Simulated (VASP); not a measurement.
# PbF2 (P1) in VASP: single point with PBE

Aim: the single point of PbF2 with PBE.

All numbers are computed with VASP 6.6.1; they aren't measurements. Logs are shortened: lines on timing, memory, paths and dates and some standing lists are left out, and cuts for length are marked.

### 1 The cell of the first run

The typed cell holds 24 atoms: a = 8.485 Å, b = 8.485 Å, c = 8.485 Å, α = 60.00°, β = 60.00°, γ = 60.00°.

### 2 Single point, PBE

Input file INCAR:

```
SYSTEM = PbF2
PREC = Accurate ; ENCUT = 520
EDIFF = 1E-6 ; ISMEAR = 0
SIGMA = 0.02 ; LREAL = Auto
LASPH = .TRUE. ; NELM = 80
ALGO = Normal ; ISIF = 2
LWAVE = .FALSE. ; LCHARG = .FALSE.
GGA = PE ; NBANDS = 130
```

Input file KPOINTS:

```
regular mesh
0
G
  2 2 2
  0 0 0
```

Input file POSCAR:

```
PbF2
1.0
    0.0000000000      5.9997332285     -5.9997332285
    5.9997332285      5.9997332285      0.0000000000
    5.9997332285      0.0000000000     -5.9997332285
Pb F
8 16
Direct
    0.5015851377      0.4985229494     -0.0008986850
    0.5009354328     -0.0016630775     -0.0003873232
    1.0015600021      0.4986725513     -0.0009557204
    1.0010616508     -0.0015599282      0.0000935540
    0.5020768617      0.4976140661      0.4989079820
    0.5019717964     -0.0020255594      0.4995261316
    1.0018120807      0.4994165843      0.4992350565
    1.0023148459     -0.0011335677      0.5001037242
    0.1275678441      0.1230078305      0.1240292320
    0.1266649918      0.6227991246      0.1249347615
    0.6269568888      0.1234914083      0.1243442237
    0.6267737495      0.6236857526      0.1243625442
    0.1263823264      0.1227978982      0.6240781267
    0.1261872782      0.6232302602      0.6244504084
    0.6266006284      0.1242606481      0.6244070819
    0.6265399133      0.6237347479      0.6246925446
    0.3765332749      0.3739022671      0.3749006634
    0.3763580951      0.8741906589      0.3739951031
    0.8763111228      0.3731188515      0.3745545285
    0.8761978451      0.8727321664      0.3742674503
    0.3769424767      0.3734787557      0.8742439671
    0.3768269681      0.8736126087      0.8745410189
    0.8764209503      0.3732545975      0.8747052378
    0.8773680578      0.8731645006      0.8743433603
```

Potentials or basis: VASP PAW PBE potentials, release 64 (Pb_d, F).

Started as:

```sh
> cat potpaw_PBE.64/Pb_d/POTCAR potpaw_PBE.64/F/POTCAR > POTCAR
> mpirun -np 1 vasp_std > vasp.out
```

OUTCAR:

```text
SYSTEM = PbF2
   PREC = Accurate
   ENCUT = 520
   EDIFF = 1E-6
   ISMEAR = 0
   LREAL = Auto
   LASPH = .TRUE.
   NELM = 80
   ISIF = 2
   GGA = PE

 ion  position               nearest neighbor table
   1  0.502  0.499  0.999-  16 2.59  21 2.59  23 2.60  10 2.60  11 2.60  22 2.60  12 2.60  17 2.60

   2  0.501  0.998  1.000-   9 2.59  22 2.59  18 2.59  12 2.60  21 2.60  15 2.60  11 2.60  24 2.61

   3  0.002  0.499  0.999-  24 2.59  14 2.60  12 2.60  23 2.60  10 2.60  21 2.60  19 2.60   9 2.60

   4  0.001  0.998  0.000-  11 2.59  20 2.59  24 2.60  23 2.60   9 2.60  10 2.60  22 2.60  13 2.61

   5  0.502  0.498  0.499-  17 2.59  15 2.59  19 2.59  12 2.59  21 2.60  14 2.60  16 2.61  18 2.61

   6  0.502  0.998  0.500-  20 2.59  16 2.59  18 2.60  22 2.60  11 2.60  13 2.60  15 2.60  17 2.60

   7  0.002  0.499  0.499-  20 2.59  14 2.59  10 2.59  17 2.60  16 2.60  23 2.60  19 2.61  13 2.61

   8  0.002  0.999  0.500-  13 2.58  18 2.59  24 2.59  19 2.59  14 2.60  15 2.60   9 2.61  20 2.62

   9  0.128  0.123  0.124-   2 2.59   4 2.60   3 2.60   8 2.61
  10  0.127  0.623  0.125-   7 2.59   1 2.60   3 2.60   4 2.60
  11  0.627  0.123  0.124-   4 2.59   1 2.60   6 2.60   2 2.60
  12  0.627  0.624  0.124-   5 2.59   2 2.60   3 2.60   1 2.60
  13  0.126  0.123  0.624-   8 2.58   6 2.60   4 2.61   7 2.61
  14  0.126  0.623  0.624-   7 2.59   3 2.60   8 2.60   5 2.60
[... 8 lines left out ...]
  23  0.876  0.373  0.875-   4 2.60   1 2.60   3 2.60   7 2.60
  24  0.877  0.873  0.874-   8 2.59   3 2.59   4 2.60   2 2.61

  LATTYP: Found a face centered cubic cell.
 ALAT       =    11.9994664570

  Lattice vectors:

 A1 = (   0.0000000000,   5.9997332285,  -5.9997332285)
 A2 = (   5.9997332285,   5.9997332285,   0.0000000000)
 A3 = (   5.9997332285,   0.0000000000,  -5.9997332285)

Analysis of symmetry for initial positions (statically):
=====================================================================
 Subroutine PRICEL returns:
 Original cell was already a primitive cell.

 Routine SETGRP: Setting up the symmetry group for a
 face centered cubic supercell.

 Subroutine GETGRP returns: Found  1 space group operations
 (whereof  1 operations were pure point group operations)
 out of a pool of 48 trial point group operations.

The static configuration has the point symmetry C_1 .

Analysis of symmetry for dynamics (positions and initial velocities):
=====================================================================
 Subroutine PRICEL returns:
 Original cell was already a primitive cell.

 Routine SETGRP: Setting up the symmetry group for a
 face centered cubic supercell.

 Subroutine GETGRP returns: Found  1 space group operations
 (whereof  1 operations were pure point group operations)
 out of a pool of 48 trial point group operations.

The dynamic configuration has the point symmetry C_1 .

 Subroutine INISYM returns: Found  1 space group operations
 (whereof  1 operations are pure point group operations),
 and found     1 'primitive' translations

----------------------------------------------------------------------------------------

                                     Primitive cell

  volume of cell :     431.9424

  direct lattice vectors                    reciprocal lattice vectors
     0.000000000  5.999733229 -5.999733229    -0.083337039  0.083337039 -0.083337039
     5.999733229  5.999733229  0.000000000     0.083337039  0.083337039  0.083337039
     5.999733229  0.000000000 -5.999733229     0.083337039 -0.083337039 -0.083337039

  length of vectors
     8.484904102  8.484904102  8.484904102     0.144343985  0.144343985  0.144343985

  position of ions in fractional coordinates (direct lattice)
     0.501585138  0.498522949  0.999101315
     0.500935433  0.998336923  0.999612677
     0.001560002  0.498672551  0.999044280
     0.001061651  0.998440072  0.000093554
     0.502076862  0.497614066  0.498907982
     0.501971796  0.997974441  0.499526132
[... 16 lines left out ...]
     0.876420950  0.373254598  0.874705238
     0.877368058  0.873164501  0.874343360

  ion indices of the primitive-cell ions
   primitive index   ion index
                 1           1
                 2           2
                 3           3
                 4           4
                 5           5
                 6           6
[... 16 lines left out ...]
                23          23
                24          24

----------------------------------------------------------------------------------------

 KPOINTS: regular mesh

Automatic generation of k-mesh.
 Grid dimensions read from file:
 generate k-points for:    2    2    2

 Generating k-lattice:

  Cartesian coordinates                     Fractional coordinates (reciprocal lattice)
    -0.041668519  0.041668519 -0.041668519     0.500000000  0.000000000  0.000000000
     0.041668519  0.041668519  0.041668519     0.000000000  0.500000000  0.000000000
     0.041668519 -0.041668519 -0.041668519     0.000000000  0.000000000  0.500000000

  Length of vectors
     0.072171993  0.072171993  0.072171993

  Shift w.r.t. Gamma in fractional coordinates (k-lattice)
     0.000000000  0.000000000  0.000000000

 Subroutine IBZKPT returns following result:
 ===========================================

 Found      8 irreducible k-points:

 Following reciprocal coordinates:
            Coordinates               Weight
  0.000000  0.000000  0.000000      1.000000
  0.500000  0.000000  0.000000      1.000000
  0.000000  0.500000  0.000000      1.000000
  0.000000  0.000000  0.500000      1.000000
  0.500000  0.500000  0.500000      1.000000
  0.500000  0.500000  0.000000      1.000000
  0.000000  0.500000  0.500000      1.000000
  0.500000  0.000000  0.500000      1.000000
   k-points           NKPTS =      8   k-points in BZ     NKDIM =      8   number of bands    NBANDS=    130
   number of dos      NEDOS =    301   number of ions     NIONS =     24
   total plane-waves  NPLWV = 262144
   dimension x,y,z NGX =    64 NGY =   64 NGZ =   64
   dimension x,y,z NGXF=   128 NGYF=  128 NGZF=  128
   ions per type =               8  16
   NGX,Y,Z   is equivalent  to a cutoff of  12.54, 12.54, 12.54 a.u.
   NGXF,Y,Z  is equivalent  to a cutoff of  25.08, 25.08, 25.08 a.u.
 SYSTEM =  PbF2
   PREC   = accura    normal or accurate (medium, high low for compatibility)
   ISTART =      0    job   : 0-new  1-cont  2-samecut
   ICHARG =      2    charge: 1-file 2-atom 10-const
   ISPIN  =      1    spin polarized calculation?
   LNONCOLLINEAR =      F non collinear calculations
   LSORBIT =      F    spin-orbit coupling
   LASPH  =      T    aspherical Exc in radial PAW
   ENCUT  =  520.0 eV  38.22 Ry    6.18 a.u.  15.78 15.78 15.78*2*pi/ulx,y,z
   NELM   =     80;   NELMIN=  2; NELMDL= -5     # of ELM steps
   EDIFF  = 0.1E-05   stopping-criterion for ELM
   LREAL  =      T    real-space projection
   EDIFFG = 0.1E-04   stopping-criterion for IOM
   NSW    =      0    number of steps for IOM
   IBRION =     -1    ionic relax: 0-MD 1-quasi-New 2-CG
   NFREE  =      0    steps in history (QN), initial steepest desc. (CG)
   ISIF   =      2    stress and relaxation
   ISYM   =      2    0-nonsym 1-usesym 2-fastsym
   POTIM  = 0.5000    time-step for ionic-motion
   TEBEG  =    0.0;   TEEND  =   0.0 temperature during run
   PSTRESS=    0.0 pullay stress
   NELECT =     224.0000    total number of electrons
   NUPDOWN=      -1.0000    fix difference up-down
   EMIN   =  10.00;   EMAX   =-10.00  energy-range for DOS
   EFERMI =   0.00;   METHOD = LEGACY
   ISMEAR =     0;   SIGMA  =   0.02  broadening in eV -4-tet -1-fermi 0-gaus
   EFERMI_NEDOS =   21; number of points for ismear=-14 and -15
   IALGO  =     38    algorithm
   IMIX   =      4    mixing-type and parameters
     AMIX     =   0.40;   BMIX     =  1.00
     AMIX_MAG =   1.60;   BMIX_MAG =  1.00
  volume/ion in A,a.u.               =      18.00       121.45
  Fermi-wavevector in a.u.,A,eV,Ry     =   1.315272  2.485504 23.537267  1.729940
  Thomas-Fermi vector in A             =   2.445466
   LORBIT       =      0    0 simple, 1 ext, 2 COOP (PROOUT), +10 PAW based schemes
   GGA     = PE    functional components
   LHFCALC =     F    Hartree Fock is set to
   AEXX    =    0.0000 exact exchange contribution
   IVDW    =     0    specifies the selected vdW correction
   LEPSILON=     F    determine dielectric tensor
   LRPA    =     F    only Hartree local field effects (RPA)
 non-spin polarized calculation
 Gauss-broadening in eV      SIGMA  =   0.02
  energy-cutoff  :      520.00
  volume of cell :      431.94
 maximum number of plane-waves:     11670
 NGX is ok and might be reduce to    64
   NGX = 31   NGY = 31   NGZ = 31

 number of electron     224.0000124 magnetization

 Free energy of the ion-electron system (eV)
  ---------------------------------------------------
  ext. energy  EPLUGINS =         0.00000000
  ---------------------------------------------------
  free energy    TOTEN  =      -114.82348979 eV

  energy without entropy =     -114.82348979  energy(sigma->0) =     -114.82348979

 E-fermi :   1.5441     XC(G=0):  -9.2259

 val. band max:        1.4538676312   @ k =   0.0000   0.5000   0.5000
 cond. band min:       5.8696461358   @ k =   0.0000   0.0000   0.0000
 fundamental gap:      4.4157785046
 Fermi energy:         1.5441103961

 k-point     1 :       0.0000    0.0000    0.0000
  band No.  band energies     occupation
      1     -19.3570      2.00000
      2     -19.1091      2.00000
      3     -19.1076      2.00000
      4     -19.1061      2.00000
      5     -19.0975      2.00000
      6     -19.0972      2.00000
[... 116 lines left out ...]
    123       8.9984      0.00000
    124       8.9993      0.00000

 k-point     2 :       0.5000    0.0000    0.0000
  band No.  band energies     occupation
      1     -19.2593      2.00000
      2     -19.2582      2.00000
      3     -19.1137      2.00000
      4     -19.1127      2.00000
      5     -19.1098      2.00000
      6     -19.1084      2.00000
[... 116 lines left out ...]
    123       8.3429      0.00000
    124       8.3452      0.00000

 k-point     3 :       0.0000    0.5000    0.0000
  band No.  band energies     occupation
      1     -19.2604      2.00000
      2     -19.2572      2.00000
      3     -19.1142      2.00000
      4     -19.1117      2.00000
      5     -19.1100      2.00000
      6     -19.1084      2.00000
[... 116 lines left out ...]
    123       8.3414      0.00000
    124       8.3427      0.00000

 k-point     4 :       0.0000    0.0000    0.5000
  band No.  band energies     occupation
      1     -19.2591      2.00000
      2     -19.2585      2.00000
      3     -19.1132      2.00000
      4     -19.1127      2.00000
      5     -19.1108      2.00000
      6     -19.1074      2.00000
[... 116 lines left out ...]
    123       8.3396      0.00000
    124       8.3444      0.00000

 k-point     5 :       0.5000    0.5000    0.5000
  band No.  band energies     occupation
      1     -19.2607      2.00000
      2     -19.2568      2.00000
      3     -19.1145      2.00000
      4     -19.1119      2.00000
      5     -19.1098      2.00000
      6     -19.1084      2.00000
[... 116 lines left out ...]
    123       8.3430      0.00000
    124       8.3439      0.00000

 k-point     6 :       0.5000    0.5000    0.0000
  band No.  band energies     occupation
      1     -19.2353      2.00000
      2     -19.2337      2.00000
      3     -19.1493      2.00000
      4     -19.1478      2.00000
      5     -19.1458      2.00000
      6     -19.1441      2.00000
[... 116 lines left out ...]
    123       8.1142      0.00000
    124       8.1208      0.00000

 k-point     7 :       0.0000    0.5000    0.5000
  band No.  band energies     occupation
      1     -19.2352      2.00000
      2     -19.2339      2.00000
      3     -19.1495      2.00000
      4     -19.1479      2.00000
      5     -19.1459      2.00000
      6     -19.1439      2.00000
[... 116 lines left out ...]
    123       8.1169      0.00000
    124       8.1198      0.00000

 k-point     8 :       0.5000    0.0000    0.5000
  band No.  band energies     occupation
      1     -19.2363      2.00000
      2     -19.2327      2.00000
      3     -19.1488      2.00000
      4     -19.1472      2.00000
      5     -19.1464      2.00000
      6     -19.1448      2.00000
[... 116 lines left out ...]
    123       8.1160      0.00000
    124       8.1187      0.00000
 [bands above 124 left out]

------------------------ aborting loop because EDIFF is reached ----------------------------------------

  FORCE on cell =-STRESS in cart. coord.  units (eV):
  Direction    XX          YY          ZZ          XY          YZ          ZX
  --------------------------------------------------------------------------------------
  -------------------------------------------------------------------------------------
  Total       -0.4409336     -0.4129172     -0.4346505     -0.0022673     -0.0143712      0.0077523
  in kB       -1.6355280     -1.5316084     -1.6122225     -0.0084101     -0.0533061      0.0287550
  external PRESSURE =      -1.5931196 kB  Pullay stress =       0.0000000 kB

 VOLUME and BASIS-vectors are now :
 -----------------------------------------------------------------------------
  energy-cutoff  :      520.00
  volume of cell :      431.94
      direct lattice vectors                 reciprocal lattice vectors
     0.000000000  5.999733229 -5.999733229    -0.083337039  0.083337039 -0.083337039
     5.999733229  5.999733229  0.000000000     0.083337039  0.083337039  0.083337039
     5.999733229  0.000000000 -5.999733229     0.083337039 -0.083337039 -0.083337039

 POSITION                                       TOTAL-FORCE (eV/Angst)
 -----------------------------------------------------------------------------------
      8.98535      6.00038     -9.00372        -0.009404     -0.004695      0.000847
     11.98716      8.99523     -9.00289         0.006939      0.016819     -0.002769
      8.98590      3.00126     -6.00336         0.001622     -0.003107     -0.012983
      5.99094      5.99674     -0.00693        -0.003179      0.004869      0.008026
      5.97887      5.99788     -6.00564         0.014430      0.008707     -0.010305
      8.98460      8.99928     -6.00872        -0.000605      0.000067      0.008258
[... 16 lines left out ...]
      7.48743      7.49772    -10.50629        -0.000031      0.002722     -0.004469
     10.48458     10.50273    -10.50980        -0.004441     -0.002556     -0.002044
 -----------------------------------------------------------------------------------
    total drift:                                0.032207     -0.005977      0.021756

  FREE ENERGIE OF THE ION-ELECTRON SYSTEM (eV)
  ---------------------------------------------------
  free  energy   TOTEN  =      -114.8234897912 eV

  energy  without entropy=     -114.8234897912  energy(sigma->0) =     -114.82348979
```

Wall time 17 min (1 thread of Intel Xeon 8259CL, shared host); peak memory 0.68 GiB.

Results:

```
Free energy            : -114.8235 eV
Pressure               : -0.2 GPa
Largest force          : 0.024 eV/Å
Band gap on the k mesh : 4.42 eV
```

Forces on the atoms (eV/Å):
```
Pb  -0.009 -0.005  0.001
Pb   0.007  0.017 -0.003
Pb   0.002 -0.003 -0.013
Pb  -0.003  0.005  0.008
Pb   0.014  0.009 -0.010
Pb  -0.001  0.000  0.008
Pb  -0.010 -0.021  0.004
Pb  -0.003 -0.004  0.018
F    0.008 -0.007  0.005
F    0.001  0.009  0.003
F    0.006 -0.002 -0.004
F   -0.006 -0.004 -0.001
F    0.006  0.006 -0.008
F    0.004  0.004 -0.004
F   -0.011 -0.009  0.004
F    0.003  0.002  0.003
F   -0.009 -0.003  0.002
F    0.005 -0.001 -0.010
F   -0.003  0.006  0.000
F    0.006  0.007 -0.002
F    0.004 -0.003  0.003
F   -0.007 -0.004  0.003
F    0.000  0.003 -0.004
F   -0.004 -0.003 -0.002
```

Caveat: the k points lie up to 0.45 Å⁻¹ apart; spin-orbit coupling is left out, which moves the levels of the heavy elements.
